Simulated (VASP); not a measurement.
# CaS (Oldhamite) (Fm-3m) in VASP: further runs

Aim: see how the results for CaS (Oldhamite) move with the level of theory and the settings. Levels: RPBE, LDA, revPBE+D3(BJ). Tasks: single point.

Program: VASP 6.6.1. These are calculated values, not measurements. Logs are shortened: lines on timing, memory, paths and dates and some standing lists are left out, and cuts for length are marked.

### Step 1. The cell of the first run

Symmetry: Fm-3m, No. 225, cubic system. Conventional cell: a = 5.686 Å, b = 5.686 Å, c = 5.686 Å, α = 90.00°, β = 90.00°, γ = 90.00°. Ca (site symmetry m-3m) has 6 S at 2.84 Å within 3.7 Å. S (site symmetry m-3m) has 6 Ca at 2.84 Å within 3.7 Å.

### Step 2. Single point, RPBE

Contents of INCAR:

```
PREC     = Accurate       # precision mode
ENCUT    = 500            # plane-wave cutoff, eV
EDIFF    = 1E-6           # SCF threshold, eV
ISMEAR   = 0              # smearing method
SIGMA    = 0.02           # smearing width, eV
LREAL    = F              # projectors in reciprocal space
LASPH    = T              # aspherical terms in the spheres
NELM     = 120            # most SCF steps
ALGO     = Normal         # electronic algorithm
ISIF     = 2              # what is computed and relaxed
LWAVE    = F              # write WAVECAR
LCHARG   = F              # write CHGCAR
GGA      = RP             # functional
NBANDS   = 15             # bands
GGA_COMPAT= F
```

Contents of KPOINTS:

```
Automatic mesh
0
Gamma
  8 8 8
```

Contents of POSCAR:

```
CaS
1.0
    0.0000000000      2.8430000000      2.8430000000
    2.8430000000      0.0000000000      2.8430000000
    2.8430000000      2.8430000000      0.0000000000
Ca S
1 1
Direct
    0.0000000000      0.0000000000      0.0000000000
    0.5000000000      0.5000000000      0.5000000000
```

Potentials or basis: VASP PAW PBE potentials, release 64 (Ca_sv, S).

Command:

```console
$ cat potpaw_PBE.64/Ca_sv/POTCAR potpaw_PBE.64/S/POTCAR > POTCAR
$ mpirun -np 1 vasp_std > vasp.out
```

OUTCAR:

```text
PREC = Accurate
   ENCUT = 500
   EDIFF = 1E-6
   ISMEAR = 0
   LREAL = F
   LASPH = T
   NELM = 120
   ISIF = 2
   GGA = RP

 ion  position               nearest neighbor table
   1  0.000  0.000  0.000-   2 2.84   2 2.84   2 2.84   2 2.84   2 2.84   2 2.84
   2  0.500  0.500  0.500-   1 2.84   1 2.84   1 2.84   1 2.84   1 2.84   1 2.84

  LATTYP: Found a face centered cubic cell.
 ALAT       =     5.6860000000

  Lattice vectors:

 A1 = (   0.0000000000,   2.8430000000,   2.8430000000)
 A2 = (   2.8430000000,   0.0000000000,   2.8430000000)
 A3 = (   2.8430000000,   2.8430000000,   0.0000000000)

Analysis of symmetry for initial positions (statically):
=====================================================================
 Subroutine PRICEL returns:
 Original cell was already a primitive cell.

 Routine SETGRP: Setting up the symmetry group for a
 face centered cubic supercell.

 Subroutine GETGRP returns: Found 48 space group operations
 (whereof 48 operations were pure point group operations)
 out of a pool of 48 trial point group operations.

The static configuration has the point symmetry O_h .

Analysis of symmetry for dynamics (positions and initial velocities):
=====================================================================
 Subroutine PRICEL returns:
 Original cell was already a primitive cell.

 Routine SETGRP: Setting up the symmetry group for a
 face centered cubic supercell.

 Subroutine GETGRP returns: Found 48 space group operations
 (whereof 48 operations were pure point group operations)
 out of a pool of 48 trial point group operations.

The dynamic configuration has the point symmetry O_h .

 Subroutine INISYM returns: Found 48 space group operations
 (whereof 48 operations are pure point group operations),
 and found     1 'primitive' translations

----------------------------------------------------------------------------------------

                                     Primitive cell

  volume of cell :      45.9579

  direct lattice vectors                    reciprocal lattice vectors
     0.000000000  2.843000000  2.843000000    -0.175870559  0.175870559  0.175870559
     2.843000000  0.000000000  2.843000000     0.175870559 -0.175870559  0.175870559
     2.843000000  2.843000000  0.000000000     0.175870559  0.175870559 -0.175870559

  length of vectors
     4.020609158  4.020609158  4.020609158     0.304616744  0.304616744  0.304616744

  position of ions in fractional coordinates (direct lattice)
     0.000000000  0.000000000  0.000000000
     0.500000000  0.500000000  0.500000000

  ion indices of the primitive-cell ions
   primitive index   ion index
                 1           1
                 2           2

----------------------------------------------------------------------------------------

 KPOINTS: Automatic mesh

Automatic generation of k-mesh.
 Grid dimensions read from file:
 generate k-points for:    8    8    8

 Generating k-lattice:

  Cartesian coordinates                     Fractional coordinates (reciprocal lattice)
    -0.021983820  0.021983820  0.021983820     0.125000000  0.000000000  0.000000000
     0.021983820 -0.021983820  0.021983820     0.000000000  0.125000000  0.000000000
     0.021983820  0.021983820 -0.021983820     0.000000000  0.000000000  0.125000000

  Length of vectors
     0.038077093  0.038077093  0.038077093

  Shift w.r.t. Gamma in fractional coordinates (k-lattice)
     0.000000000  0.000000000  0.000000000

 Subroutine IBZKPT returns following result:
 ===========================================

 Found     29 irreducible k-points:

 Following reciprocal coordinates:
            Coordinates               Weight
  0.000000  0.000000  0.000000      1.000000
  0.125000  0.000000  0.000000      8.000000
  0.250000  0.000000  0.000000      8.000000
  0.375000  0.000000  0.000000      8.000000
  0.500000  0.000000  0.000000      4.000000
  0.125000  0.125000  0.000000      6.000000
[... 16 lines left out ...]
  0.500000  0.250000  0.125000     48.000000
 -0.375000  0.250000  0.125000     24.000000
 [... further k-points ...]
   k-points           NKPTS =     29   k-points in BZ     NKDIM =     29   number of bands    NBANDS=     15
   number of dos      NEDOS =    301   number of ions     NIONS =      2
   total plane-waves  NPLWV =  27000
   dimension x,y,z NGX =    30 NGY =   30 NGZ =   30
   dimension x,y,z NGXF=    60 NGYF=   60 NGZF=   60
   ions per type =               1   1
   NGX,Y,Z   is equivalent  to a cutoff of  12.40, 12.40, 12.40 a.u.
   NGXF,Y,Z  is equivalent  to a cutoff of  24.81, 24.81, 24.81 a.u.
 SYSTEM =  unknown system
   PREC   = accura    normal or accurate (medium, high low for compatibility)
   ISTART =      0    job   : 0-new  1-cont  2-samecut
   ICHARG =      2    charge: 1-file 2-atom 10-const
   ISPIN  =      1    spin polarized calculation?
   LNONCOLLINEAR =      F non collinear calculations
   LSORBIT =      F    spin-orbit coupling
   LASPH  =      T    aspherical Exc in radial PAW
   ENCUT  =  500.0 eV  36.75 Ry    6.06 a.u.   7.33  7.33  7.33*2*pi/ulx,y,z
   NELM   =    120;   NELMIN=  2; NELMDL= -5     # of ELM steps
   EDIFF  = 0.1E-05   stopping-criterion for ELM
   LREAL  =      F    real-space projection
   EDIFFG = 0.1E-04   stopping-criterion for IOM
   NSW    =      0    number of steps for IOM
   IBRION =     -1    ionic relax: 0-MD 1-quasi-New 2-CG
   NFREE  =      0    steps in history (QN), initial steepest desc. (CG)
   ISIF   =      2    stress and relaxation
   ISYM   =      2    0-nonsym 1-usesym 2-fastsym
   POTIM  = 0.5000    time-step for ionic-motion
   TEBEG  =    0.0;   TEEND  =   0.0 temperature during run
   PSTRESS=    0.0 pullay stress
   NELECT =      16.0000    total number of electrons
   NUPDOWN=      -1.0000    fix difference up-down
   EMIN   =  10.00;   EMAX   =-10.00  energy-range for DOS
   EFERMI =   0.00;   METHOD = LEGACY
   ISMEAR =     0;   SIGMA  =   0.02  broadening in eV -4-tet -1-fermi 0-gaus
   EFERMI_NEDOS =   21; number of points for ismear=-14 and -15
   IALGO  =     38    algorithm
   IMIX   =      4    mixing-type and parameters
     AMIX     =   0.40;   BMIX     =  1.00
     AMIX_MAG =   1.60;   BMIX_MAG =  1.00
  volume/ion in A,a.u.               =      22.98       155.07
  Fermi-wavevector in a.u.,A,eV,Ry     =   1.151670  2.176340 18.045996  1.326343
  Thomas-Fermi vector in A             =   2.288326
   LORBIT       =      0    0 simple, 1 ext, 2 COOP (PROOUT), +10 PAW based schemes
   GGA     = RP    functional components
   LHFCALC =     F    Hartree Fock is set to
   AEXX    =    0.0000 exact exchange contribution
   IVDW    =     0    specifies the selected vdW correction
   LEPSILON=     F    determine dielectric tensor
   LRPA    =     F    only Hartree local field effects (RPA)
 non-spin polarized calculation
 Gauss-broadening in eV      SIGMA  =   0.02
  energy-cutoff  :      500.00
  volume of cell :       45.96
 maximum number of plane-waves:      1211
 NGX is ok and might be reduce to    30
   NGX = 15   NGY = 15   NGZ = 15

 number of electron      16.0000004 magnetization

 Free energy of the ion-electron system (eV)
  ---------------------------------------------------
  ext. energy  EPLUGINS =         0.00000000
  ---------------------------------------------------
  free energy    TOTEN  =        -9.76704110 eV

  energy without entropy =       -9.76704110  energy(sigma->0) =       -9.76704110

 E-fermi :   3.0317     XC(G=0):  -9.1329

 val. band max:        2.8650429072   @ k =   0.0000   0.0000   0.0000
 cond. band min:       5.3329290502   @ k =   0.5000   0.5000   0.0000
 fundamental gap:      2.4678861430
 Fermi energy:         3.0316528722

 k-point     1 :       0.0000    0.0000    0.0000
  band No.  band energies     occupation
      1     -36.4301      2.00000
      2     -17.3491      2.00000
      3     -17.3491      2.00000
      4     -17.3491      2.00000
      5      -8.4589      2.00000
      6       2.8650      2.00000
      7       2.8650      2.00000
      8       2.8650      2.00000
      9       7.1303      0.00000
     10       7.1303      0.00000
     11       7.1303      0.00000
     12       7.2325      0.00000
     13       7.6855      0.00000
     14       7.6855      0.00000
     15      13.9082      0.00000

 k-point     2 :       0.1250    0.0000    0.0000
  band No.  band energies     occupation
      1     -36.4284      2.00000
      2     -17.3741      2.00000
      3     -17.3510      2.00000
      4     -17.3510      2.00000
      5      -8.3514      2.00000
      6       2.2226      2.00000
      7       2.6423      2.00000
      8       2.6423      2.00000
      9       7.1426      0.00000
     10       7.3578      0.00000
     11       7.3578      0.00000
     12       7.9729      0.00000
     13       8.0934      0.00000
     14       8.0934      0.00000
     15      13.9898      0.00000

 k-point     3 :       0.2500    0.0000    0.0000
  band No.  band energies     occupation
      1     -36.4244      2.00000
      2     -17.4334      2.00000
      3     -17.3556      2.00000
      4     -17.3556      2.00000
      5      -8.0786      2.00000
      6       1.0733      2.00000
      7       2.2021      2.00000
      8       2.2021      2.00000
      9       7.2751      0.00000
     10       7.9362      0.00000
     11       7.9362      0.00000
     12       9.1107      0.00000
     13       9.1107      0.00000
     14       9.2945      0.00000
     15      13.3372      0.00000

 k-point     4 :       0.3750    0.0000    0.0000
  band No.  band energies     occupation
      1     -36.4204      2.00000
      2     -17.4911      2.00000
      3     -17.3601      2.00000
      4     -17.3601      2.00000
      5      -7.7820      2.00000
      6       0.1571      2.00000
      7       1.8463      2.00000
      8       1.8463      2.00000
      9       7.7140      0.00000
     10       8.7061      0.00000
     11       8.7061      0.00000
     12       9.5871      0.00000
     13      10.2794      0.00000
     14      10.2794      0.00000
     15      12.8273      0.00000
[... 307 lines left out ...]
 k-point    22 :       0.3750    0.2500    0.1250
  band No.  band energies     occupation
      1     -36.4215      2.00000
      2     -17.4426      2.00000
      3     -17.3820      2.00000
      4     -17.3631      2.00000
      5      -7.9482      2.00000
      6       0.7475      2.00000
      7       2.0215      2.00000
      8       2.0340      2.00000
      9       6.7744      0.00000
     10       8.2640      0.00000
     11       8.6850      0.00000
     12       8.8545      0.00000
     13       9.3637      0.00000
     14      11.0638      0.00000
     15      12.5992      0.00000

 k-point    23 :       0.5000    0.2500    0.1250
  band No.  band energies     occupation
      1     -36.4183      2.00000
      2     -17.4715      2.00000
      3     -17.3950      2.00000
      4     -17.3703      2.00000
      5      -7.7641      2.00000
      6       0.3985      2.00000
      7       1.5741      2.00000
      8       1.7957      2.00000
      9       7.2841      0.00000
     10       8.8207      0.00000
     11       9.1178      0.00000
     12       9.2359      0.00000
     13       9.8973      0.00000
     14      11.3473      0.00000
     15      11.8178      0.00000

 k-point    24 :      -0.3750    0.2500    0.1250
  band No.  band energies     occupation
      1     -36.4169      2.00000
      2     -17.4840      2.00000
      3     -17.3980      2.00000
      4     -17.3749      2.00000
      5      -7.6854      2.00000
      6       0.2691      2.00000
      7       1.3852      2.00000
      8       1.7063      2.00000
      9       7.9583      0.00000
     10       8.2771      0.00000
     11       9.4039      0.00000
     12       9.7174      0.00000
     13       9.9858      0.00000
     14      10.9689      0.00000
     15      12.2849      0.00000

 [... further k-points ...]
[... 5 lines left out ...]
  --------------------------------------------------------------------------------------
  -------------------------------------------------------------------------------------
  Total        0.9112500      0.9112500      0.9112500      0.0000000      0.0000000     -0.0000000
  in kB       31.7678287     31.7678287     31.7678287      0.0000000      0.0000000     -0.0000000
  external PRESSURE =      31.7678287 kB  Pullay stress =       0.0000000 kB

 VOLUME and BASIS-vectors are now :
 -----------------------------------------------------------------------------
  energy-cutoff  :      500.00
  volume of cell :       45.96
      direct lattice vectors                 reciprocal lattice vectors
     0.000000000  2.843000000  2.843000000    -0.175870559  0.175870559  0.175870559
     2.843000000  0.000000000  2.843000000     0.175870559 -0.175870559  0.175870559
     2.843000000  2.843000000  0.000000000     0.175870559  0.175870559 -0.175870559

 POSITION                                       TOTAL-FORCE (eV/Angst)
 -----------------------------------------------------------------------------------
      0.00000      0.00000      0.00000        -0.000000      0.000000      0.000000
      2.84300      2.84300      2.84300         0.000000     -0.000000     -0.000000
 -----------------------------------------------------------------------------------
    total drift:                               -0.000000      0.000000      0.000000

  FREE ENERGIE OF THE ION-ELECTRON SYSTEM (eV)
  ---------------------------------------------------
  free  energy   TOTEN  =        -9.7670410959 eV

  energy  without entropy=       -9.7670410959  energy(sigma->0) =       -9.76704110
```

It took 34 s on 1 thread of Intel Xeon 8259CL, shared host; peak memory 0.17 GiB.

Results:

* Free energy: -9.7670 eV
* Pressure: 3.2 GPa
* Band gap on the k mesh: 2.47 eV, indirect (least direct gap 3.27 eV)

Levels at points of the mesh, in eV from the valence-band top:
| k point | band 6 | band 7 | band 8 | band 9 | band 10 | band 11 |
| --- | --- | --- | --- | --- | --- | --- |
| (0.00, 0.00, 0.00) | 0.00 | 0.00 | 0.00 | 4.27 | 4.27 | 4.27 |
| (0.50, 0.00, 0.00) | -3.05 | -1.15 | -1.15 | 5.36 | 6.17 | 6.30 |
| (0.50, 0.50, 0.00) | -2.25 | -0.80 | -0.80 | 2.47 | 5.66 | 6.20 |

Caveat: the PAW data sets were made with another functional, which shifts forces and pressure a little.

(Continued in part 2 of 2.)
